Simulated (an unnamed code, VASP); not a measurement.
Two plane-wave programs on SiC

```
Si C
1.0
     6.19387    0.00000    0.00000
     0.00000    8.75946    0.00000
     0.00000    0.00000   26.29947
Si C
20 20
Direct
  0.25000 0.75000 0.30419
  0.25000 0.25000 0.30419
  0.75000 0.75000 0.30419
  0.75000 0.25000 0.30419
  0.50000 0.50000 0.36307
  0.50000 0.00000 0.36307
  0.00000 0.50000 0.36307
  0.00000 0.00000 0.36307
  0.74930 0.24652 0.42182
  0.74889 0.74572 0.42075
  0.24928 0.24618 0.42165
  0.25242 0.74605 0.42099
  0.00057 0.99770 0.48198
  0.99883 0.49733 0.48086
  0.50127 0.00159 0.48370
  0.50004 0.49731 0.48306
  0.24985 0.72558 0.53034
  0.25095 0.22225 0.53245
  0.74075 0.72832 0.52958
  0.76033 0.23275 0.53568
  0.50000 0.12500 0.30419
  0.50000 0.62500 0.30419
  0.00000 0.12500 0.30419
  0.00000 0.62500 0.30419
  0.75000 0.87500 0.36307
  0.75000 0.37500 0.36307
  0.25000 0.87500 0.36307
  0.25000 0.37500 0.36307
  0.00101 0.62370 0.42243
  0.99917 0.12242 0.42206
  0.50060 0.62099 0.42260
  0.49913 0.12240 0.42267
  0.24890 0.37610 0.48224
  0.25031 0.87519 0.48088
  0.75081 0.37556 0.48138
  0.74956 0.87595 0.48020
  0.50670 0.13024 0.53995
  0.49627 0.62675 0.54040
  0.00363 0.11961 0.53786
  0.99285 0.62735 0.54020
```

Alike in both runs: task single point; functional PBE; k mesh 3 × 2 × 1; occupations gaussian, width 0.05 eV; no spin polarisation.

```csv
,VASP,unnamed code
version,VASP 6.6.1,unnamed code
potentials or method,"VASP PAW PBE potentials, release 64 (Si, C)","scalar-relativistic, plane waves, PAW"
plane-wave cutoff (eV),520,420
valence electrons in the cell,160,160
```

VASP gave:

- gap on the k mesh at the Fermi level (eV): none
- rms of the force components (eV/Å): 0.802

Problem. Which values does the unnamed code return?

Solution. gap on the k mesh at the Fermi level (eV): none; rms of the force components (eV/Å): 0.804.

A gap of «none» marks a metal or a gap that the smearing closes.

Cost of the runs:

- unnamed code: 33 s of wall time on 4 threads of an Arm Neoverse V1, started by `dft run input.yaml --threads 4 --pin off --max-ram 10240MiB --backend cpu --events-out ev --progress --plain --runs-dir out`.

Each time is that of a single run on a host shared with other jobs, which can slow it. A run may also have computed things that aren't shown. The unnamed code was a development build. These times show the scale of the cost.
